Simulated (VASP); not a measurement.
# Ta12H in VASP: single point with PBE

Aim: the single point of Ta12H with PBE.

All numbers are computed with VASP 6.6.1; they aren't measurements. Logs are shortened: lines on timing, memory, paths and dates and some standing lists are left out, and cuts for length are marked.

### Step 1. The cell of the first run

The cell holds a slab with vacuum, 13 atoms: a = 5.749 Å, b = 5.749 Å, c = 20.027 Å, α = 90.00°, β = 90.00°, γ = 109.47°.

### Step 2. Single point, PBE

File INCAR:

```
SYSTEM = Ta12H
PREC = Accurate
ENCUT = 520
EDIFF = 1E-6
ISMEAR = 0
SIGMA = 0.1
LREAL = .FALSE.
LASPH = .TRUE.
NELM = 60
ALGO = Normal
ISIF = 2
LWAVE = .FALSE.
LCHARG = .FALSE.
LDIPOL = .TRUE.
IDIPOL = 3
DIPOL = 0.5 0.5 0.327
GGA = PE
NBANDS = 78
```

File KPOINTS:

```
Automatic mesh
0
G
  5 5 1
  0 0 0
```

File POSCAR:

```
Ta12H
1.0
    5.7486197044      0.0000000000      0.0000000000
   -1.9162065681      5.4198506339      0.0000000000
    0.0000000000      0.0000000000     20.0266897310
Ta H
12 1
Direct
    0.2500000000      0.2500000000      0.1997334584
    0.2500000000      0.7500000000      0.1997334584
    0.7500000000      0.2500000000      0.1997334584
    0.7500000000      0.7500000000      0.1997334584
    0.0000000000      0.0000000000      0.3127671385
    0.0000000000      0.5000000000      0.3127671385
    0.5000000000      0.0000000000      0.3127671385
    0.5000000000      0.5000000000      0.3127671385
    0.2500000000      0.2500000000      0.4257663071
    0.2500000000      0.7500000000      0.4257663071
    0.7500000000      0.2500000000      0.4257663071
    0.7500000000      0.7500000000      0.4257663071
    0.4166666667      0.4166666667      0.4991437243
```

Potentials or basis: VASP PAW PBE potentials, release 64 (Ta_pv, H).

Started as:

```
$ cat potpaw_PBE.64/Ta_pv/POTCAR potpaw_PBE.64/H/POTCAR > POTCAR
$ mpirun -np 1 vasp_std > vasp.out
```

OUTCAR:

```text
SYSTEM = Ta12H
   PREC = Accurate
   ENCUT = 520
   EDIFF = 1E-6
   ISMEAR = 0
   LREAL = .FALSE.
   LASPH = .TRUE.
   NELM = 60
   ISIF = 2
   GGA = PE

 ion  position               nearest neighbor table
   1  0.250  0.250  0.200-   5 2.81   8 2.81   2 2.87   2 2.87   3 2.87   3 2.87   7 3.26   6 3.26
                             4 3.32   4 3.32
   2  0.250  0.750  0.200-   6 2.81   7 2.81   1 2.87   1 2.87   4 2.87   4 2.87   5 3.26   8 3.26
                             3 3.32   3 3.32
   3  0.750  0.250  0.200-   6 2.81   7 2.81   4 2.87   4 2.87   1 2.87   1 2.87   5 3.26   8 3.26
                             2 3.32   2 3.32
   4  0.750  0.750  0.200-   5 2.81   8 2.81   3 2.87   3 2.87   2 2.87   2 2.87   7 3.26   6 3.26
                             1 3.32   1 3.32
   5  0.000  0.000  0.313-   9 2.81  12 2.81   1 2.81   4 2.81   6 2.87   6 2.87   7 2.87   7 2.87
                            11 3.26  10 3.26   3 3.26   2 3.26   8 3.32   8 3.32
   6  0.000  0.500  0.313-  10 2.81  11 2.81   2 2.81   3 2.81   5 2.87   5 2.87   8 2.87   8 2.87
                             9 3.26  12 3.26   1 3.26   4 3.26   7 3.32   7 3.32
   7  0.500  0.000  0.313-  10 2.81  11 2.81   2 2.81   3 2.81   8 2.87   8 2.87   5 2.87   5 2.87
                             9 3.26  12 3.26   1 3.26   4 3.26   6 3.32   6 3.32
   8  0.500  0.500  0.313-   9 2.81  12 2.81   1 2.81   4 2.81   7 2.87   7 2.87   6 2.87   6 2.87
                            11 3.26  10 3.26   3 3.26   2 3.26   5 3.32   5 3.32
   9  0.250  0.250  0.426-  13 1.84   8 2.81   5 2.81  10 2.87  10 2.87  11 2.87  11 2.87   6 3.26
                             7 3.26  12 3.32  12 3.32
  10  0.250  0.750  0.426-   6 2.81   7 2.81   9 2.87   9 2.87  12 2.87  12 2.87   5 3.26   8 3.26
                            11 3.32  11 3.32
  11  0.750  0.250  0.426-   6 2.81   7 2.81  12 2.87  12 2.87   9 2.87   9 2.87   5 3.26   8 3.26
                            10 3.32  10 3.32
  12  0.750  0.750  0.426-   5 2.81   8 2.81  11 2.87  11 2.87  10 2.87  10 2.87   7 3.26   6 3.26
                             9 3.32   9 3.32
  13  0.417  0.417  0.499-   9 1.84

  LATTYP: Found a base centered orthorhombic cell.
 ALAT       =     6.6379342676
 B/A-ratio  =     1.4142135624
 C/A-ratio  =     3.0170063341

  Lattice vectors:

 A1 = (   5.7486197044,   0.0000000000,   0.0000000000)
 A2 = (  -1.9162065681,   5.4198506339,   0.0000000000)
 A3 = (   0.0000000000,   0.0000000000,  20.0266897310)

Analysis of symmetry for initial positions (statically):
=====================================================================
 Subroutine PRICEL returns:
 Original cell was already a primitive cell.

 Routine SETGRP: Setting up the symmetry group for a
 base centered orthorhombic supercell.

 Subroutine GETGRP returns: Found  2 space group operations
 (whereof  2 operations were pure point group operations)
 out of a pool of  8 trial point group operations.

The static configuration has the point symmetry C_1h.

Analysis of symmetry for dynamics (positions and initial velocities):
=====================================================================
 Subroutine PRICEL returns:
 Original cell was already a primitive cell.

 Routine SETGRP: Setting up the symmetry group for a
 base centered orthorhombic supercell.

 Subroutine GETGRP returns: Found  2 space group operations
 (whereof  2 operations were pure point group operations)
 out of a pool of  8 trial point group operations.

The dynamic configuration has the point symmetry C_1h.

 Subroutine INISYM returns: Found  2 space group operations
 (whereof  2 operations are pure point group operations),
 and found     1 'primitive' translations

----------------------------------------------------------------------------------------

                                     Primitive cell

  volume of cell :     623.9648

  direct lattice vectors                    reciprocal lattice vectors
     5.748619704  0.000000000  0.000000000     0.173954802  0.061502310  0.000000000
    -1.916206568  5.419850634  0.000000000     0.000000000  0.184506930  0.000000000
     0.000000000  0.000000000 20.026689731     0.000000000  0.000000000  0.049933365

  length of vectors
     5.748619704  5.748619704 20.026689731     0.184506930  0.184506930  0.049933365

  position of ions in fractional coordinates (direct lattice)
     0.250000000  0.250000000  0.199733458
     0.250000000  0.750000000  0.199733458
     0.750000000  0.250000000  0.199733458
     0.750000000  0.750000000  0.199733458
     0.000000000  0.000000000  0.312767138
     1.000000000  0.500000000  0.312767138
     0.500000000  0.000000000  0.312767138
     0.500000000  0.500000000  0.312767138
     0.250000000  0.250000000  0.425766307
     0.250000000  0.750000000  0.425766307
     0.750000000  0.250000000  0.425766307
     0.750000000  0.750000000  0.425766307
     0.416666667  0.416666667  0.499143724

  ion indices of the primitive-cell ions
   primitive index   ion index
                 1           1
                 2           2
                 3           3
                 4           4
                 5           5
                 6           6
                 7           7
                 8           8
                 9           9
                10          10
                11          11
                12          12
                13          13

----------------------------------------------------------------------------------------

 KPOINTS: Automatic mesh

Automatic generation of k-mesh.
 Grid dimensions read from file:
 generate k-points for:    5    5    1

 Generating k-lattice:

  Cartesian coordinates                     Fractional coordinates (reciprocal lattice)
     0.034790960  0.012300462  0.000000000     0.200000000 -0.000000000  0.000000000
     0.000000000  0.036901386  0.000000000     0.000000000  0.200000000  0.000000000
     0.000000000  0.000000000  0.049933365     0.000000000  0.000000000  1.000000000

  Length of vectors
     0.036901386  0.036901386  0.049933365

  Shift w.r.t. Gamma in fractional coordinates (k-lattice)
     0.000000000  0.000000000  0.000000000

 Subroutine IBZKPT returns following result:
 ===========================================

 Found      9 irreducible k-points:

 Following reciprocal coordinates:
            Coordinates               Weight
  0.000000  0.000000  0.000000      1.000000
  0.200000  0.000000  0.000000      4.000000
  0.400000  0.000000  0.000000      4.000000
  0.200000  0.200000  0.000000      2.000000
  0.400000  0.200000  0.000000      4.000000
 -0.400000  0.200000  0.000000      4.000000
 -0.200000  0.200000  0.000000      2.000000
  0.400000  0.400000  0.000000      2.000000
 -0.400000  0.400000  0.000000      2.000000
   k-points           NKPTS =      9   k-points in BZ     NKDIM =      9   number of bands    NBANDS=     78
   number of dos      NEDOS =    301   number of ions     NIONS =     13
   total plane-waves  NPLWV = 345600
   dimension x,y,z NGX =    48 NGY =   48 NGZ =  150
   dimension x,y,z NGXF=    96 NGYF=   96 NGZF=  300
   ions per type =              12   1
   NGX,Y,Z   is equivalent  to a cutoff of  13.88, 13.88, 12.45 a.u.
   NGXF,Y,Z  is equivalent  to a cutoff of  27.76, 27.76, 24.90 a.u.
 SYSTEM =  Ta12H
   PREC   = accura    normal or accurate (medium, high low for compatibility)
   ISTART =      0    job   : 0-new  1-cont  2-samecut
   ICHARG =      2    charge: 1-file 2-atom 10-const
   ISPIN  =      1    spin polarized calculation?
   LNONCOLLINEAR =      F non collinear calculations
   LSORBIT =      F    spin-orbit coupling
   LASPH  =      T    aspherical Exc in radial PAW
   ENCUT  =  520.0 eV  38.22 Ry    6.18 a.u.  10.69 10.69 37.24*2*pi/ulx,y,z
   NELM   =     60;   NELMIN=  2; NELMDL= -5     # of ELM steps
   EDIFF  = 0.1E-05   stopping-criterion for ELM
   LREAL  =      F    real-space projection
   EDIFFG = 0.1E-04   stopping-criterion for IOM
   NSW    =      0    number of steps for IOM
   IBRION =     -1    ionic relax: 0-MD 1-quasi-New 2-CG
   NFREE  =      0    steps in history (QN), initial steepest desc. (CG)
   ISIF   =      2    stress and relaxation
   ISYM   =      2    0-nonsym 1-usesym 2-fastsym
   POTIM  = 0.5000    time-step for ionic-motion
   TEBEG  =    0.0;   TEEND  =   0.0 temperature during run
   PSTRESS=    0.0 pullay stress
   NELECT =     133.0000    total number of electrons
   NUPDOWN=      -1.0000    fix difference up-down
   EMIN   =  10.00;   EMAX   =-10.00  energy-range for DOS
   EFERMI =   0.00;   METHOD = LEGACY
   ISMEAR =     0;   SIGMA  =   0.10  broadening in eV -4-tet -1-fermi 0-gaus
   EFERMI_NEDOS =   21; number of points for ismear=-14 and -15
   IALGO  =     38    algorithm
   IMIX   =      4    mixing-type and parameters
     AMIX     =   0.40;   BMIX     =  1.00
     AMIX_MAG =   1.60;   BMIX_MAG =  1.00
  volume/ion in A,a.u.               =      48.00       323.90
  Fermi-wavevector in a.u.,A,eV,Ry     =   0.977925  1.848009 13.011747  0.956336
  Thomas-Fermi vector in A             =   2.108660
   LORBIT       =      0    0 simple, 1 ext, 2 COOP (PROOUT), +10 PAW based schemes
   GGA     = PE    functional components
   LHFCALC =     F    Hartree Fock is set to
   AEXX    =    0.0000 exact exchange contribution
   IVDW    =     0    specifies the selected vdW correction
   LEPSILON=     F    determine dielectric tensor
   LRPA    =     F    only Hartree local field effects (RPA)
 non-spin polarized calculation
 Gauss-broadening in eV      SIGMA  =   0.10
  energy-cutoff  :      520.00
  volume of cell :      623.96
 maximum number of plane-waves:     16835
 NGX is ok and might be reduce to    48

 dipolmoment           0.000000      0.000000      0.023926 electrons x Angstroem

 number of electron     132.9999987 magnetization

 dipolmoment           0.000000      0.000000     -0.019852 electrons x Angstroem

 Free energy of the ion-electron system (eV)
  ---------------------------------------------------
  ext. energy  EPLUGINS =         0.00000000
  ---------------------------------------------------
  free energy    TOTEN  =      -136.28642990 eV

  energy without entropy =     -136.20985699  energy(sigma->0) =     -136.24814344

 E-fermi :  -0.9261     XC(G=0):  -5.4601

 val. band max:       -0.9267159092   @ k =  -0.4000   0.2000   0.0000
 cond. band min:      -0.9254753459   @ k =   0.4000   0.0000   0.0000
 fundamental gap:      0.0012405633
 Fermi energy:        -0.9260911619

 k-point     1 :       0.0000    0.0000    0.0000
  band No.  band energies     occupation
      1     -35.4965      2.00000
      2     -35.4940      2.00000
      3     -35.4651      2.00000
      4     -35.4608      2.00000
      5     -35.4098      2.00000
      6     -35.3917      2.00000
[... 70 lines left out ...]
     77       1.6330      0.00000
     78       1.9596      0.00000

 k-point     2 :       0.2000    0.0000    0.0000
  band No.  band energies     occupation
      1     -35.4721      2.00000
      2     -35.4474      2.00000
      3     -35.4301      2.00000
      4     -35.4169      2.00000
      5     -35.3808      2.00000
      6     -35.3597      2.00000
[... 70 lines left out ...]
     77       1.4590      0.00000
     78       1.7924      0.00000
[... 484 lines left out ...]
     77       0.4786      0.00000
     78       0.6966      0.00000

 k-point     9 :      -0.4000    0.4000    0.0000
  band No.  band energies     occupation
      1     -35.3800      2.00000
      2     -35.3188      2.00000
      3     -35.3082      2.00000
      4     -35.2829      2.00000
      5     -35.2747      2.00000
      6     -35.2429      2.00000
[... 70 lines left out ...]
     77       0.4452      0.00000
     78       0.6397      0.00000

------------------------ aborting loop because EDIFF is reached ----------------------------------------

 vacuum level on the upper side and lower side of the slab       (xc-potential included)        -0.151        -0.074

  FORCE on cell =-STRESS in cart. coord.  units (eV):
  Direction    XX          YY          ZZ          XY          YZ          ZX
  --------------------------------------------------------------------------------------
  -------------------------------------------------------------------------------------
  Total      -12.4828157    -11.8092825      1.5992631      0.9525197      1.2804812      0.9054370
  in kB      -32.0525859    -30.3231300      4.1064869      2.4458200      3.2879387      2.3249240
  external PRESSURE =     -19.4230763 kB  Pullay stress =       0.0000000 kB

 VOLUME and BASIS-vectors are now :
 -----------------------------------------------------------------------------
  energy-cutoff  :      520.00
  volume of cell :      623.96
      direct lattice vectors                 reciprocal lattice vectors
     5.748619704  0.000000000  0.000000000     0.173954802  0.061502310  0.000000000
    -1.916206568  5.419850634  0.000000000     0.000000000  0.184506930  0.000000000
     0.000000000  0.000000000 20.026689731     0.000000000  0.000000000  0.049933365

 POSITION                                       TOTAL-FORCE (eV/Angst)
 -----------------------------------------------------------------------------------
      0.95810      1.35496      4.00000        -0.037192     -0.052597     -0.026042
      0.00000      4.06489      4.00000        -0.007146      0.023503     -0.019414
      3.83241      1.35496      4.00000         0.024541      0.001097     -0.019414
      2.87431      4.06489      4.00000         0.014065      0.019891     -0.071058
      0.00000      0.00000      6.26369        -0.070617     -0.099867     -0.495658
     -0.95810      2.70993      6.26369         0.027224      0.024737     -0.025697
      2.87431      0.00000      6.26369         0.014248      0.033912     -0.025697
      1.91621      2.70993      6.26369         0.052385      0.074083      0.075144
      0.95810      1.35496      8.52669        -0.447245     -0.632500     -0.111832
      0.00000      4.06489      8.52669        -0.322237      0.012653      0.103823
      3.83241      1.35496      8.52669         0.119342     -0.299591      0.103823
      2.87431      4.06489      8.52669        -0.001762     -0.002491      0.504947
      1.59684      2.25827      9.99620         0.634394      0.897169      0.007073
 -----------------------------------------------------------------------------------
    total drift:                                0.000009      0.000012     -0.000872

  FREE ENERGIE OF THE ION-ELECTRON SYSTEM (eV)
  ---------------------------------------------------
  free  energy   TOTEN  =      -136.2864298989 eV

  energy  without entropy=     -136.2098569871  energy(sigma->0) =     -136.24814344

 vacuum level on the upper side and lower side of the slab         3.661         3.740
```

It took 13 min on 1 thread of Intel Xeon 6975P-C (Granite Rapids), shared host; peak memory 0.84 GiB.

Results:

```yaml
Free_energy: -136.2864 eV
Largest_force: 1.099 eV/Å
Band_gap_on_the_k_mesh: zero (an odd number of electrons rules out a gap without spin polarisation)
```

Forces in eV/Å, atoms in the order of the input:
```
Ta  -0.037 -0.053 -0.026
Ta  -0.007  0.024 -0.019
Ta   0.025  0.001 -0.019
Ta   0.014  0.020 -0.071
Ta  -0.071 -0.100 -0.496
Ta   0.027  0.025 -0.026
Ta   0.014  0.034 -0.026
Ta   0.052  0.074  0.075
Ta  -0.447 -0.632 -0.112
Ta  -0.322  0.013  0.104
Ta   0.119 -0.300  0.104
Ta  -0.002 -0.002  0.505
H    0.634  0.897  0.007
```

Caveat: spin-orbit coupling is left out, which moves the levels of the heavy elements.
